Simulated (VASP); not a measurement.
# VN2 (I4/mcm) in VASP: notebook

VN2 is run at these levels: PBEsol; tasks: single point.

All numbers are computed with VASP 6.6.1; they aren't measurements. Logs are shortened: lines on timing, memory, paths and dates and some standing lists are left out, and cuts for length are marked.

## (1) The cell of the first run

The structure is tetragonal, space group I4/mcm (No. 140). The conventional cell has a = 4.301 Å, b = 4.301 Å, c = 4.983 Å, α = 90.00°, β = 90.00°, γ = 90.00°. Within 2.8 Å of V (site symmetry 422) lie 8 N at 2.13 Å and 2 V at 2.49 Å. N (site symmetry m2m) has 1 N at 1.40 Å within 1.9 Å.

## (2) Single point, PBEsol

The input, INCAR:

```
SYSTEM = VN2
  ALGO = Normal
  EDIFF = 1E-6
  ENCUT = 520
  GGA = PS
  ISIF = 2
  ISMEAR = 0
  LASPH = .True.
  LCHARG = .False.
  LREAL = .False.
  LWAVE = .False.
  NBANDS = 32
  NELM = 80
  PREC = Accurate
  SIGMA = 0.1
```

The input, KPOINTS:

```
k-points
0
Gamma
  8 8 8
  0 0 0
```

The input, POSCAR:

```
VN2
1.0
   -2.1507500000      2.1507500000      2.4913500000
    2.1507500000     -2.1507500000      2.4913500000
    2.1507500000      2.1507500000     -2.4913500000
V N
2 4
Direct
    0.2500000000      0.2500000000      0.0000000000
    0.7500000000      0.7500000000      0.0000000000
    0.1151000000      0.6151000000      0.7302000000
    0.6151000000      0.8849000000      0.5000000000
    0.8849000000      0.3849000000      0.2698000000
    0.3849000000      0.1151000000      0.5000000000
```

Potentials or basis: VASP PAW PBE potentials, release 64 (V_sv, N).

Run with:

```
$ cat potpaw_PBE.64/V_sv/POTCAR potpaw_PBE.64/N/POTCAR > POTCAR
$ mpirun -np 1 vasp_std > vasp.out
```

OUTCAR:

```text
SYSTEM = VN2
   EDIFF = 1E-6
   ENCUT = 520
   GGA = PS
   ISIF = 2
   ISMEAR = 0
   LASPH = .True.
   LREAL = .False.
   NELM = 80
   PREC = Accurate

 ion  position               nearest neighbor table
   1  0.250  0.250  0.000-   5 2.13   3 2.13   4 2.13   6 2.13   6 2.13   3 2.13   4 2.13   5 2.13
                             2 2.49   2 2.49
   2  0.750  0.750  0.000-   5 2.13   3 2.13   4 2.13   6 2.13   4 2.13   6 2.13   3 2.13   5 2.13
                             1 2.49   1 2.49
   3  0.115  0.615  0.730-   5 1.40   1 2.13   1 2.13   2 2.13   2 2.13
   4  0.615  0.885  0.500-   6 1.40   2 2.13   1 2.13   2 2.13   1 2.13
   5  0.885  0.385  0.270-   3 1.40   2 2.13   1 2.13   2 2.13   1 2.13
   6  0.385  0.115  0.500-   4 1.40   1 2.13   2 2.13   1 2.13   2 2.13

  LATTYP: Found a body centered tetragonal cell.
 ALAT       =     4.3015000000
 C/A-ratio  =     1.1583633616

  Lattice vectors:

 A1 = (  -2.1507500000,   2.1507500000,   2.4913500000)
 A2 = (   2.1507500000,  -2.1507500000,   2.4913500000)
 A3 = (   2.1507500000,   2.1507500000,  -2.4913500000)

Analysis of symmetry for initial positions (statically):
=====================================================================
 Subroutine PRICEL returns:
 Original cell was already a primitive cell.

 Routine SETGRP: Setting up the symmetry group for a
 body centered tetragonal supercell.

 Subroutine GETGRP returns: Found 16 space group operations
 (whereof  8 operations were pure point group operations)
 out of a pool of 16 trial point group operations.

The static configuration has the point symmetry C_4h.
 The point group associated with its full space group is D_4h.

Analysis of symmetry for dynamics (positions and initial velocities):
=====================================================================
 Subroutine PRICEL returns:
 Original cell was already a primitive cell.

 Routine SETGRP: Setting up the symmetry group for a
 body centered tetragonal supercell.

 Subroutine GETGRP returns: Found 16 space group operations
 (whereof  8 operations were pure point group operations)
 out of a pool of 16 trial point group operations.

The dynamic configuration has the point symmetry C_4h.
 The point group associated with its full space group is D_4h.

 Subroutine INISYM returns: Found 16 space group operations
 (whereof  8 operations are pure point group operations),
 and found     1 'primitive' translations

----------------------------------------------------------------------------------------

                                     Primitive cell

  volume of cell :      46.0972
[... 91 lines left out ...]
   ISPIN  =      1    spin polarized calculation?
   LNONCOLLINEAR =      F non collinear calculations
   LSORBIT =      F    spin-orbit coupling
   LASPH  =      T    aspherical Exc in radial PAW
   ENCUT  =  520.0 eV  38.22 Ry    6.18 a.u.   7.31  7.31  7.31*2*pi/ulx,y,z
   NELM   =     80;   NELMIN=  2; NELMDL= -5     # of ELM steps
   EDIFF  = 0.1E-05   stopping-criterion for ELM
   LREAL  =      F    real-space projection
[... 7 lines left out ...]
   TEBEG  =    0.0;   TEEND  =   0.0 temperature during run
   PSTRESS=    0.0 pullay stress
   NELECT =      46.0000    total number of electrons
   NUPDOWN=      -1.0000    fix difference up-down
   EMIN   =  10.00;   EMAX   =-10.00  energy-range for DOS
   EFERMI =   0.00;   METHOD = LEGACY
   ISMEAR =     0;   SIGMA  =   0.10  broadening in eV -4-tet -1-fermi 0-gaus
   EFERMI_NEDOS =   21; number of points for ismear=-14 and -15
   IALGO  =     38    algorithm
   IMIX   =      4    mixing-type and parameters
     AMIX     =   0.40;   BMIX     =  1.00
     AMIX_MAG =   1.60;   BMIX_MAG =  1.00
  volume/ion in A,a.u.               =       7.68        51.85
  Fermi-wavevector in a.u.,A,eV,Ry     =   1.635947  3.091492 36.413581  2.676323
  Thomas-Fermi vector in A             =   2.727335
   LORBIT       =      0    0 simple, 1 ext, 2 COOP (PROOUT), +10 PAW based schemes
   GGA     = PS    functional components
   LHFCALC =     F    Hartree Fock is set to
   AEXX    =    0.0000 exact exchange contribution
   IVDW    =     0    specifies the selected vdW correction
   LEPSILON=     F    determine dielectric tensor
   LRPA    =     F    only Hartree local field effects (RPA)
 non-spin polarized calculation
 Gauss-broadening in eV      SIGMA  =   0.10
  energy-cutoff  :      520.00
  volume of cell :       46.10
 maximum number of plane-waves:      1268
 NGX is ok and might be reduce to    30
   NGX = 15   NGY = 15   NGZ = 15

 number of electron      46.0000009 magnetization

 Free energy of the ion-electron system (eV)
  ---------------------------------------------------
  ext. energy  EPLUGINS =         0.00000000
  ---------------------------------------------------
  free energy    TOTEN  =       -56.93829208 eV

  energy without entropy =      -56.92534827  energy(sigma->0) =      -56.93182017

 E-fermi :  11.3445     XC(G=0): -13.8845

 val. band max:       11.3195569721   @ k =   0.5000   0.5000   0.3750
 cond. band min:      11.3482214007   @ k =  -0.2500  -0.3750   0.2500
 fundamental gap:      0.0286644287
 Fermi energy:        11.3444912607

 k-point     1 :       0.0000    0.0000    0.0000
  band No.  band energies     occupation
      1     -54.0078      2.00000
      2     -53.8427      2.00000
      3     -28.2118      2.00000
      4     -27.9738      2.00000
      5     -27.9738      2.00000
      6     -27.9631      2.00000
[... 829 lines left out ...]
     31      14.5917      0.00000
     32      14.5917      0.00000

 [... further k-points ...]
[... 5 lines left out ...]
  --------------------------------------------------------------------------------------
  -------------------------------------------------------------------------------------
  Total       -3.1505756     -3.1505756     -3.1424305      0.0000000     -0.0000000     -0.0000000
  in kB     -109.5029681   -109.5029681   -109.2198721      0.0000000     -0.0000000     -0.0000000
  external PRESSURE =    -109.4086027 kB  Pullay stress =       0.0000000 kB

 VOLUME and BASIS-vectors are now :
 -----------------------------------------------------------------------------
  energy-cutoff  :      520.00
  volume of cell :       46.10
      direct lattice vectors                 reciprocal lattice vectors
    -2.150750000  2.150750000  2.491350000     0.000000000  0.232477043  0.200694403
     2.150750000 -2.150750000  2.491350000     0.232477043  0.000000000  0.200694403
     2.150750000  2.150750000 -2.491350000     0.232477043  0.232477043  0.000000000

 POSITION                                       TOTAL-FORCE (eV/Angst)
 -----------------------------------------------------------------------------------
      0.00000      0.00000      1.24568        -0.000000     -0.000000      0.000000
      0.00000      0.00000      3.73703        -0.000000     -0.000000      0.000000
      2.64585      0.49510      0.00000        -0.282162     -0.282162      0.000000
      1.65565      0.49510      2.49135         0.282162     -0.282162     -0.000000
     -0.49510      1.65565      2.49135         0.282162      0.282162     -0.000000
      0.49510      1.65565      0.00000        -0.282162      0.282162     -0.000000
 -----------------------------------------------------------------------------------
    total drift:                                0.000000      0.000000     -0.000000

  FREE ENERGIE OF THE ION-ELECTRON SYSTEM (eV)
  ---------------------------------------------------
  free  energy   TOTEN  =       -56.9382920778 eV

  energy  without entropy=      -56.9253482654  energy(sigma->0) =      -56.93182017
```

Wall time 59 s (1 thread of AMD EPYC 9R45 (Zen 5), shared host); peak memory 0.18 GiB.

What came out:

```
Free energy            : -56.9383 eV
Pressure               : -10.9 GPa
Largest force          : 0.399 eV/Å
Band gap on the k mesh : zero (band 23 reaches 11.53 eV, above the bottom of band 24 at 11.21 eV)
```

Forces in eV/Å, atoms in the order of the input:
```
V    0.000  0.000  0.000
V    0.000  0.000  0.000
N   -0.282 -0.282  0.000
N    0.282 -0.282  0.000
N    0.282  0.282  0.000
N   -0.282  0.282  0.000
```

Levels at points of the mesh, in eV from the Fermi level:
```csv
k point,band 21,band 22,band 23,band 24,band 25,band 26
"(0.00, 0.00, 0.00)",-2.65,-2.64,-2.64,0.76,0.91,0.91
"(0.50, 0.00, 0.00)",-3.19,-3.19,0.18,0.18,0.74,0.74
"(0.50, 0.50, 0.00)",-2.79,-2.58,-1.38,0.01,0.79,1.12
"(0.50, 0.50, 0.50)",-2.15,-0.26,-0.14,-0.11,-0.08,0.04
```

Caveat: the PAW data sets were made with another functional, which shifts forces and pressure a little; the run has no spin polarisation.

## (3) Single point, PBEsol

The input, INCAR:

```
PREC = Accurate
ENCUT = 520
EDIFF = 1E-6
ISMEAR = 0
SIGMA = 0.1
LREAL = F
LASPH = T
NELM = 100
ALGO = Normal
ISIF = 2
LWAVE = F
LCHARG = F
GGA = PS
NBANDS = 32
```

The input, KPOINTS:

```
Automatic mesh
0
Gamma
  8 8 8
  0.5 0.5 0.5
```

POSCAR is that of step 2.

Potentials or basis: VASP PAW PBE potentials, release 64 (V_sv, N).

Run with:

```
$ cat potpaw_PBE.64/V_sv/POTCAR potpaw_PBE.64/N/POTCAR > POTCAR
$ mpirun -np 1 vasp_std > vasp.out
```

Wall time 55 s (1 thread of AMD EPYC 9R45 (Zen 5), shared host); peak memory 0.18 GiB.

It converged, with:

| Item | Value |
| --- | --- |
| Free energy | -56.9370 eV |
| Pressure | -10.9 GPa |
| Largest force | 0.376 eV/Å |
| Band gap on the k mesh | zero (band 23 reaches 11.49 eV, above the bottom of band 24 at 11.26 eV) |

Forces on the atoms (eV/Å):
```
V    0.000  0.000  0.000
V    0.000  0.000  0.000
N   -0.266 -0.266  0.000
N    0.266 -0.266  0.000
N    0.266  0.266  0.000
N   -0.266  0.266  0.000
```

Stress tensor (GPa, compression positive):
```
-10.65   0.00   0.00
  0.00 -10.65   0.00
  0.00   0.00 -11.33
```

Levels at points of the mesh, in eV from the Fermi level:
| k point | band 19 | band 20 | band 21 | band 22 | band 23 | band 24 | band 25 | band 26 | band 27 | band 28 |
| --- | --- | --- | --- | --- | --- | --- | --- | --- | --- | --- |
| (0.06, 0.06, 0.06) | -3.75 | -3.04 | -2.78 | -2.48 | -2.35 | 0.62 | 0.87 | 1.03 | 1.07 | 2.12 |

Caveat: the PAW data sets were made with another functional, which shifts forces and pressure a little; the run has no spin polarisation.

## (4) Single point, PBEsol

The input, INCAR:

```
PREC = Accurate ; ENCUT = 520
EDIFF = 1E-6 ; ISMEAR = 0
SIGMA = 0.1 ; LREAL = F
LASPH = T ; NELM = 100
ALGO = Normal ; ISIF = 2
LWAVE = F ; LCHARG = F
GGA = PS ; NBANDS = 32
```

The input, KPOINTS:

```
Automatic mesh
0
Gamma
  10 10 10
```

POSCAR is that of step 3.

Run with:

```
$ cat potpaw_PBE.64/V_sv/POTCAR potpaw_PBE.64/N/POTCAR > POTCAR
$ mpirun -np 1 vasp_std > vasp.out
```

Wall time 97 s (1 thread of AMD EPYC 9R45 (Zen 5), shared host); peak memory 0.22 GiB.

It converged, with:

- Free energy: -56.9387 eV
- Pressure: -10.9 GPa
- Largest force: 0.384 eV/Å
- Band gap on the k mesh: zero (band 23 reaches 11.55 eV, above the bottom of band 24 at 11.20 eV)

Forces on the atoms (eV/Å):
```
V    0.000  0.000  0.000
V    0.000  0.000  0.000
N   -0.271 -0.271  0.000
N    0.271 -0.271  0.000
N    0.271  0.271  0.000
N   -0.271  0.271  0.000
```

Stress tensor (GPa, compression positive):
```
-10.63   0.00   0.00
  0.00 -10.63   0.00
  0.00   0.00 -11.44
```

Levels at points of the mesh, in eV from the Fermi level:
| k point | band 21 | band 22 | band 23 | band 24 | band 25 | band 26 |
| --- | --- | --- | --- | --- | --- | --- |
| (0.00, 0.00, 0.00) | -2.65 | -2.65 | -2.65 | 0.76 | 0.90 | 0.90 |
| (0.50, 0.00, 0.00) | -3.20 | -3.20 | 0.18 | 0.18 | 0.73 | 0.73 |
| (0.50, 0.50, 0.00) | -2.79 | -2.59 | -1.39 | 0.00 | 0.78 | 1.11 |
| (0.50, 0.50, 0.50) | -2.16 | -0.27 | -0.15 | -0.11 | -0.09 | 0.03 |

Caveat: the PAW data sets were made with another functional, which shifts forces and pressure a little; the run has no spin polarisation. With open d or f shells a metallic result of PBEsol can be an artefact of self-interaction; +U or a hybrid may open a gap.

## (5) Single point, PBEsol

The input, INCAR:

```
SYSTEM = VN2
PREC = Accurate
ENCUT = 520
EDIFF = 1E-7
ISMEAR = 0
SIGMA = 0.1
LREAL = .False.
LASPH = .True.
NELM = 60
ALGO = Normal
ISIF = 2
LWAVE = .False.
LCHARG = .False.
GGA = PS
NBANDS = 32
```

The input, KPOINTS:

```
Automatic mesh
0
Gamma
  10 10 10
  0.5 0.5 0.5
```

POSCAR is that of step 4.

Run with:

```
$ cat potpaw_PBE.64/V_sv/POTCAR potpaw_PBE.64/N/POTCAR > POTCAR
$ mpirun -np 1 vasp_std > vasp.out
```

It took 98 s on 1 thread of AMD EPYC 9R45 (Zen 5), shared host; peak memory 0.22 GiB.

It converged, with:

* Free energy: -56.9373 eV
* Pressure: -10.9 GPa
* Largest force: 0.380 eV/Å
* Band gap on the k mesh: zero (band 23 reaches 11.56 eV, above the bottom of band 24 at 11.23 eV)

Forces on the atoms (eV/Å):
```
V    0.000  0.000  0.000
V    0.000  0.000  0.000
N   -0.269 -0.269  0.000
N    0.269 -0.269  0.000
N    0.269  0.269  0.000
N   -0.269  0.269  0.000
```

Stress tensor (GPa, compression positive):
```
-10.57   0.00   0.00
  0.00 -10.57   0.00
  0.00   0.00 -11.46
```

Levels at points of the mesh, in eV from the Fermi level:
```tsv
k point	band 20	band 21	band 22	band 23	band 24	band 25	band 26	band 27
(0.05, 0.05, 0.05)	-2.93	-2.78	-2.53	-2.46	0.62	0.86	1.04	1.13
```

Caveat: the PAW data sets were made with another functional, which shifts forces and pressure a little; the run has no spin polarisation. With open d or f shells a metallic result of PBEsol can be an artefact of self-interaction; +U or a hybrid may open a gap.

## (6) Overview

```tsv
k mesh	gap on the mesh (eV)	pressure (GPa)	largest force (eV/Å)
8 × 8 × 8	none	-10.9	0.40
8 × 8 × 8, shifted	none	-10.9	0.38
10 × 10 × 10	none	-10.9	0.38
10 × 10 × 10, shifted	none	-10.9	0.38
```

Alike in all rows: task single point; level PBEsol; potentials or basis VASP PAW PBE potentials, release 64 (V_sv, N); no spin polarisation; cell as given; cutoff (eV) 520; smearing gaussian 0.1 eV.

Every run on the cell as given and a fine mesh finds a metal.

Caveats: the PAW data sets were made with another functional, which shifts forces and pressure a little; the run has no spin polarisation.

Absolute energies hang on the potentials; compare differences alone.
